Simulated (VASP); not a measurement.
# Mg16HO16 (a cell with a defect) in VASP: notebook

Aim: see how the results for Mg16HO16 (a cell with a defect) move with the level of theory and the settings. Levels: LDA, PBE. Tasks: single point.

Program: VASP 6.6.1. These are calculated values, not measurements. Logs are shortened: lines on timing, memory, paths and dates and some standing lists are left out, and cuts for length are marked.

## (1) The cell of the first run

The cell holds a defect, 33 atoms: a = 7.369 Å, b = 7.369 Å, c = 7.369 Å, α = 109.47°, β = 109.47°, γ = 109.47°.

## (2) Single point, LDA

The input, INCAR:

```
ALGO = Normal ; EDIFF = 1E-6
ENCUT = 520 ; GGA = CA
GGA_COMPAT = F ; ISIF = 2
ISMEAR = -1 ; LASPH = T
LCHARG = T ; LELF = T
LREAL = Auto ; LVHAR = T
LWAVE = F ; NBANDS = 86
NELECT = 128.0 ; NELM = 120
PREC = Accurate ; SIGMA = 0.01
```

The input, KPOINTS:

```
Automatic mesh
0
Gamma
  1 1 1
  0.25 0.25 0.25
```

The input, POSCAR:

```
Mg16HO16
1.0
   -4.2543812300      4.2543812300      4.2543812300
    4.2543812300     -4.2543812300      4.2543812300
    4.2543812300      4.2543812300     -4.2543812300
Mg O H
16 16 1
Direct
    0.0049786200      0.0049204400      0.0063027300
    0.0050362100      0.2565681600      0.7543916600
    0.0018006700      0.5033323200      0.5047132400
    0.0017539900      0.7549150500      0.2527490600
    0.2566237100      0.0049722100      0.7543831100
    0.2470252300      0.2469691900      0.5028021500
    0.2259630000      0.5033292200      0.2402421700
    0.2518014500      0.7500950500      0.0011585400
    0.5033901200      0.0017461400      0.5047142400
    0.5033773200      0.2258522300      0.2402098200
    0.5033920500      0.5033299700      0.0063410400
    0.5033896500      0.7596993900      0.7591685800
    0.7549829300      0.0016907300      0.2527479900
    0.7501699700      0.2517500900      0.0011627800
    0.7597554800      0.5033331500      0.7591670200
    0.7808554200      0.7808082400      0.5176966000
    0.0080345600      0.0079735700      0.5052834800
    0.0026420200      0.2544940900      0.2539764200
   -0.0012428000      0.5033313200      0.0006506500
    0.0041451200      0.7552496700      0.7547309100
    0.2545560800      0.0025843700      0.2539743000
    0.2580377700      0.2579709700      0.0138720200
    0.2548986600      0.5033337800      0.7530715300
    0.2514788000      0.7521675600      0.5028123100
    0.5033912400     -0.0013101300      0.0006390800
    0.5033950100      0.2548420000      0.7530694300
    0.5033890400      0.5033475100      0.5052947800
    0.5033991000      0.7486917800      0.2592332000
    0.7553088700      0.0040860500      0.7547293100
    0.7522243200      0.2514174500      0.5028082800
    0.7487304900      0.5033338500      0.2592415000
    0.7518899100      0.7518277200      0.0015671300
    0.5034752000      0.5033421400      0.3718902200
```

Potentials or basis: VASP PAW LDA potentials, release 64 (Mg, O, H).

The run is started by

```console
> cat potpaw_LDA.64/Mg/POTCAR potpaw_LDA.64/O/POTCAR potpaw_LDA.64/H/POTCAR > POTCAR
> mpirun -np 1 vasp_std > vasp.out
```

OUTCAR:

```text
EDIFF = 1E-6
   ENCUT = 520
   GGA = CA
   ISIF = 2
   ISMEAR = -1
   LASPH = T
   LREAL = Auto
   NELECT = 128.0
   NELM = 120
   PREC = Accurate

 ion  position               nearest neighbor table
   1  0.005  0.005  0.006-  22 2.12  18 2.13  21 2.13  29 2.13  20 2.13  32 2.13  16 2.94  13 2.99
                             4 2.99   6 2.99  10 3.01   7 3.01  15 3.02  12 3.02  14 3.02   8 3.02
   2  0.005  0.257  0.754-  23 2.12  30 2.12  19 2.12  17 2.13  29 2.14  22 2.17  16 2.86   7 2.93
                            15 2.96   8 2.97   6 2.97   3 2.99  11 3.00  14 3.02  13 3.02   9 3.02
   3  0.002  0.503  0.505-  31 2.12  30 2.13  20 2.13  24 2.13  18 2.13  23 2.13   7 2.94   2 2.99
                             8 2.99  15 2.99  16 3.01  10 3.01   6 3.02  12 3.02   5 3.02  13 3.02
   4  0.002  0.755  0.253-  32 2.12  21 2.12  17 2.12  19 2.13  24 2.14  31 2.17   7 2.86  16 2.93
                             6 2.96  13 2.97  15 2.97   1 2.99  11 3.00   5 3.02   9 3.02   8 3.02
   5  0.257  0.005  0.754-  26 2.12  24 2.12  25 2.12  17 2.13  20 2.14  22 2.17  16 2.86  10 2.93
                            12 2.96  14 2.97   6 2.97   9 2.99  11 3.00   4 3.02   3 3.02   8 3.02
   6  0.247  0.247  0.503-  17 2.04  23 2.12  26 2.12  18 2.13  21 2.13  27 2.17  13 2.96   4 2.96
                             5 2.97   2 2.97   1 2.99   3 3.02   9 3.02  11 3.03  12 3.08  15 3.08
   7  0.226  0.503  0.240-  33 1.95  19 1.99  18 2.07  24 2.07  22 2.16  28 2.16  27 2.31  14 2.86
                             4 2.86   8 2.93   2 2.93   3 2.94   1 3.01   9 3.01  11 3.08   6 3.13
   8  0.252  0.750  0.001-  23 2.12  20 2.12  19 2.12  25 2.13  21 2.14  28 2.17  10 2.86   7 2.93
                            15 2.96   2 2.97  12 2.97   3 2.99  11 3.00   4 3.02   1 3.02   5 3.02
   9  0.503  0.002  0.505-  28 2.12  24 2.13  29 2.13  30 2.13  21 2.13  26 2.13  10 2.94   5 2.99
[... 10 lines left out ...]
                            12 2.96   5 2.97  15 2.97   9 2.99  11 3.00   2 3.02   1 3.02  13 3.02
  15  0.760  0.503  0.759-  19 2.04  26 2.12  32 2.12  20 2.13  30 2.13  27 2.17   2 2.96   8 2.96
                            14 2.97   4 2.97   3 2.99   9 3.02   1 3.02  11 3.03   6 3.08  12 3.08
  16  0.781  0.781  0.518-  33 1.95  17 1.99  29 2.07  20 2.07  28 2.16  31 2.16  27 2.31   2 2.86
                             5 2.86  13 2.93   4 2.93   1 2.94   9 3.01   3 3.01  11 3.08  12 3.13
  17  0.008  0.008  0.505-  16 1.99   6 2.04  13 2.12   4 2.12   5 2.13   2 2.13
  18  0.003  0.254  0.254-   7 2.07  13 2.12   1 2.13   3 2.13   6 2.13  14 2.14
  19  0.999  0.503  0.001-   7 1.99  15 2.04   8 2.12   2 2.12  14 2.13   4 2.13
  20  0.004  0.755  0.755-  16 2.07   8 2.12   3 2.13   1 2.13  15 2.13   5 2.14
  21  0.255  0.003  0.254-  10 2.07   4 2.12   1 2.13   9 2.13   6 2.13   8 2.14
  22  0.258  0.258  0.014-  11 2.12   1 2.12  10 2.16   7 2.16   5 2.17   2 2.17
  23  0.255  0.503  0.753-   8 2.12   2 2.12  12 2.12   6 2.12   3 2.13  11 2.13
  24  0.251  0.752  0.503-   7 2.07   5 2.12   9 2.13   3 2.13  12 2.13   4 2.14
  25  0.503  0.999  0.001-  10 1.99  12 2.04   5 2.12  14 2.12  13 2.13   8 2.13
  26  0.503  0.255  0.753-   5 2.12  14 2.12  15 2.12   6 2.12   9 2.13  11 2.13
  27  0.503  0.503  0.505-  33 0.98  12 2.17   6 2.17  15 2.17   7 2.31  16 2.31  10 2.31
  28  0.503  0.749  0.259-  11 2.12   9 2.12   7 2.16  16 2.16  13 2.17   8 2.17
  29  0.755  0.004  0.755-  16 2.07  14 2.12   9 2.13   1 2.13  12 2.13   2 2.14
  30  0.752  0.251  0.503-  10 2.07   2 2.12   3 2.13   9 2.13  15 2.13  13 2.14
  31  0.749  0.503  0.259-  11 2.12   3 2.12  10 2.16  16 2.16   4 2.17  14 2.17
  32  0.752  0.752  0.002-  13 2.12   4 2.12  15 2.12  12 2.12   1 2.13  11 2.13
  33  0.503  0.503  0.372-  27 0.98  16 1.95  10 1.95   7 1.95

  LATTYP: Found a body centered cubic cell.
 ALAT       =     8.5087624600

  Lattice vectors:

 A1 = (  -4.2543812300,   4.2543812300,   4.2543812300)
 A2 = (   4.2543812300,  -4.2543812300,   4.2543812300)
 A3 = (   4.2543812300,   4.2543812300,  -4.2543812300)

Analysis of symmetry for initial positions (statically):
=====================================================================
 Subroutine PRICEL returns:
 Original cell was already a primitive cell.

 Routine SETGRP: Setting up the symmetry group for a
 body centered cubic supercell.

 Subroutine GETGRP returns: Found  1 space group operations
 (whereof  1 operations were pure point group operations)
 out of a pool of 48 trial point group operations.

The static configuration has the point symmetry C_1 .

Analysis of symmetry for dynamics (positions and initial velocities):
=====================================================================
 Subroutine PRICEL returns:
 Original cell was already a primitive cell.

 Routine SETGRP: Setting up the symmetry group for a
 body centered cubic supercell.

 Subroutine GETGRP returns: Found  1 space group operations
 (whereof  1 operations were pure point group operations)
 out of a pool of 48 trial point group operations.

[... 98 lines left out ...]

 Generating k-lattice:

  Cartesian coordinates                     Fractional coordinates (reciprocal lattice)
     0.000000000  0.117525904  0.117525904     1.000000000  0.000000000  0.000000000
     0.117525904  0.000000000  0.117525904     0.000000000  1.000000000  0.000000000
     0.117525904  0.117525904  0.000000000     0.000000000  0.000000000  1.000000000

  Length of vectors
     0.166206727  0.166206727  0.166206727

  Shift w.r.t. Gamma in fractional coordinates (k-lattice)
     0.250000000  0.250000000  0.250000000

 Subroutine IBZKPT returns following result:
 ===========================================

 Found      1 irreducible k-points:

 Following reciprocal coordinates:
            Coordinates               Weight
  0.250000  0.250000  0.250000      2.000000
   k-points           NKPTS =      1   k-points in BZ     NKDIM =      1   number of bands    NBANDS=     86
   number of dos      NEDOS =    301   number of ions     NIONS =     33
   total plane-waves  NPLWV = 175616
   dimension x,y,z NGX =    56 NGY =   56 NGZ =   56
   dimension x,y,z NGXF=   112 NGYF=  112 NGZF=  112
   ions per type =              16  16   1
   NGX,Y,Z   is equivalent  to a cutoff of  12.63, 12.63, 12.63 a.u.
   NGXF,Y,Z  is equivalent  to a cutoff of  25.27, 25.27, 25.27 a.u.
 SYSTEM =  unknown system
   PREC   = accura    normal or accurate (medium, high low for compatibility)
   ISTART =      0    job   : 0-new  1-cont  2-samecut
   ICHARG =      2    charge: 1-file 2-atom 10-const
   ISPIN  =      1    spin polarized calculation?
   LNONCOLLINEAR =      F non collinear calculations
   LSORBIT =      F    spin-orbit coupling
   LASPH  =      T    aspherical Exc in radial PAW
   ENCUT  =  520.0 eV  38.22 Ry    6.18 a.u.  13.70 13.70 13.70*2*pi/ulx,y,z
   NELM   =    120;   NELMIN=  2; NELMDL= -5     # of ELM steps
   EDIFF  = 0.1E-05   stopping-criterion for ELM
   LREAL  =      T    real-space projection
   EDIFFG = 0.1E-04   stopping-criterion for IOM
   NSW    =      0    number of steps for IOM
   IBRION =     -1    ionic relax: 0-MD 1-quasi-New 2-CG
   NFREE  =      0    steps in history (QN), initial steepest desc. (CG)
   ISIF   =      2    stress and relaxation
   ISYM   =      2    0-nonsym 1-usesym 2-fastsym
   POTIM  = 0.5000    time-step for ionic-motion
   TEBEG  =    0.0;   TEEND  =   0.0 temperature during run
   PSTRESS=    0.0 pullay stress
   NELECT =     128.0000    total number of electrons
   NUPDOWN=      -1.0000    fix difference up-down
   EMIN   =  10.00;   EMAX   =-10.00  energy-range for DOS
   EFERMI =   0.00;   METHOD = LEGACY
   ISMEAR =    -1;   SIGMA  =   0.01  broadening in eV -4-tet -1-fermi 0-gaus
   EFERMI_NEDOS =   21; number of points for ismear=-14 and -15
   IALGO  =     38    algorithm
   IMIX   =      4    mixing-type and parameters
     AMIX     =   0.40;   BMIX     =  1.00
     AMIX_MAG =   1.60;   BMIX_MAG =  1.00
  volume/ion in A,a.u.               =       9.33        62.99
  Fermi-wavevector in a.u.,A,eV,Ry     =   1.221673  2.308628 20.306500  1.492486
  Thomas-Fermi vector in A             =   2.356847
   LORBIT       =      0    0 simple, 1 ext, 2 COOP (PROOUT), +10 PAW based schemes
   GGA     = CA    functional components
   LHFCALC =     F    Hartree Fock is set to
   AEXX    =    0.0000 exact exchange contribution
   IVDW    =     0    specifies the selected vdW correction
   LEPSILON=     F    determine dielectric tensor
   LRPA    =     F    only Hartree local field effects (RPA)
 non-spin polarized calculation
  energy-cutoff  :      520.00
  volume of cell :      308.01
 maximum number of plane-waves:      8280
 NGX is ok and might be reduce to    54

 number of electron     128.0000004 magnetization

 Free energy of the ion-electron system (eV)
  ---------------------------------------------------
  ext. energy  EPLUGINS =         0.00000000
  ---------------------------------------------------
  free energy    TOTEN  =      -221.31753319 eV

  energy without entropy =     -221.31753319  energy(sigma->0) =     -221.31753319

 E-fermi :   2.7417     XC(G=0): -11.4385

 val. band max:        2.4433684097   @ k =   0.2500   0.2500   0.2500
 cond. band min:       8.6505927772   @ k =   0.2500   0.2500   0.2500
 fundamental gap:      6.2072243675
 Fermi energy:         2.7417396936

 k-point     1 :       0.2500    0.2500    0.2500
  band No.  band energies     occupation
      1     -16.5634      2.00000
      2     -13.5534      2.00000
      3     -13.5534      2.00000
      4     -13.5445      2.00000
      5     -13.2134      2.00000
      6     -12.8588      2.00000
[... 68 lines left out ...]
     75      12.0285      0.00000
     76      12.0286      0.00000
 [bands above 76 left out]

------------------------ aborting loop because EDIFF is reached ----------------------------------------

  FORCE on cell =-STRESS in cart. coord.  units (eV):
  Direction    XX          YY          ZZ          XY          YZ          ZX
  --------------------------------------------------------------------------------------
  -------------------------------------------------------------------------------------
  Total      -26.0445143    -26.0511609    -26.0497993     -1.6616349      1.6555277      1.6590786
  in kB     -135.4745266   -135.5090999   -135.5020173     -8.6432481      8.6114808      8.6299511
  external PRESSURE =    -135.4952146 kB  Pullay stress =       0.0000000 kB

 VOLUME and BASIS-vectors are now :
 -----------------------------------------------------------------------------
  energy-cutoff  :      520.00
  volume of cell :      308.01
      direct lattice vectors                 reciprocal lattice vectors
    -4.254381230  4.254381230  4.254381230     0.000000000  0.117525904  0.117525904
     4.254381230 -4.254381230  4.254381230     0.117525904  0.000000000  0.117525904
     4.254381230  4.254381230 -4.254381230     0.117525904  0.117525904  0.000000000

 POSITION                                       TOTAL-FORCE (eV/Angst)
 -----------------------------------------------------------------------------------
      0.02657      0.02706      0.01530        -0.000714     -0.000825     -0.007709
      4.27958      2.13936     -2.09650         0.001315     -0.025103      0.003844
      4.28095      0.01354      0.00179        -0.000143      0.007874      0.000476
      4.27953     -2.12894      2.14387         0.001979     -0.005630      0.025712
      2.13881      4.28005     -2.09650        -0.024722      0.001259      0.003881
      2.13887      2.13935     -0.03747         0.012098      0.012551     -0.019464
[... 25 lines left out ...]
      0.00640      0.00693      6.39072         0.011840      0.011884     -0.000914
      1.58160      1.58273      2.70122        -0.291565     -0.292151      0.289827
 -----------------------------------------------------------------------------------
    total drift:                                0.021385      0.026355      0.027422

  FREE ENERGIE OF THE ION-ELECTRON SYSTEM (eV)
  ---------------------------------------------------
  free  energy   TOTEN  =      -221.3175331949 eV

  energy  without entropy=     -221.3175331949  energy(sigma->0) =     -221.31753319
```

Run time: 86 s. Hardware: 1 thread of Intel Xeon 8481C, shared host; peak memory 0.34 GiB.

Results:

```yaml
Free_energy: -221.3175 eV
Largest_force: 0.504 eV/Å
```

Forces in eV/Å, atoms in the order of the input:
```
Mg  -0.001 -0.001 -0.008
Mg   0.001 -0.025  0.004
Mg   0.000  0.008  0.000
Mg   0.002 -0.006  0.026
Mg  -0.025  0.001  0.004
Mg   0.012  0.013 -0.019
Mg   0.033 -0.090 -0.035
Mg  -0.006 -0.023 -0.001
Mg   0.008  0.000  0.001
Mg  -0.090  0.033 -0.035
Mg  -0.011 -0.011  0.010
Mg   0.018  0.012 -0.013
Mg  -0.005  0.002  0.025
Mg  -0.023 -0.005 -0.001
Mg   0.012  0.018 -0.013
Mg   0.033  0.033  0.088
O    0.003  0.003 -0.021
O    0.002 -0.009  0.017
O    0.003  0.021  0.000
O    0.000 -0.017  0.011
O   -0.009  0.001  0.017
O    0.030  0.031  0.012
O    0.016  0.001 -0.012
O   -0.018 -0.012  0.000
O    0.021  0.004  0.000
O    0.000  0.016 -0.012
O    0.279  0.279 -0.276
O   -0.014  0.034 -0.034
O   -0.016  0.001  0.011
O   -0.011 -0.017  0.000
O    0.035 -0.015 -0.034
O    0.012  0.012 -0.001
H   -0.292 -0.292  0.290
```

Levels at points of the mesh, in eV from the Fermi level:
```csv
k point,band 61,band 62,band 63,band 64,band 65,band 66,band 67,band 68
"(0.25, 0.25, 0.25)",-0.35,-0.31,-0.30,-0.30,5.91,6.69,6.69,6.69
```

Caveat: the k points lie up to 1.04 Å⁻¹ apart, too coarse for converged energies, forces and pressures; the cell carries a net charge on a neutralising background, which shifts energy and pressure; the cell is charged against a uniform background, so pressure and absolute levels hang on convention.

(Part 1 of 2 ends here.)
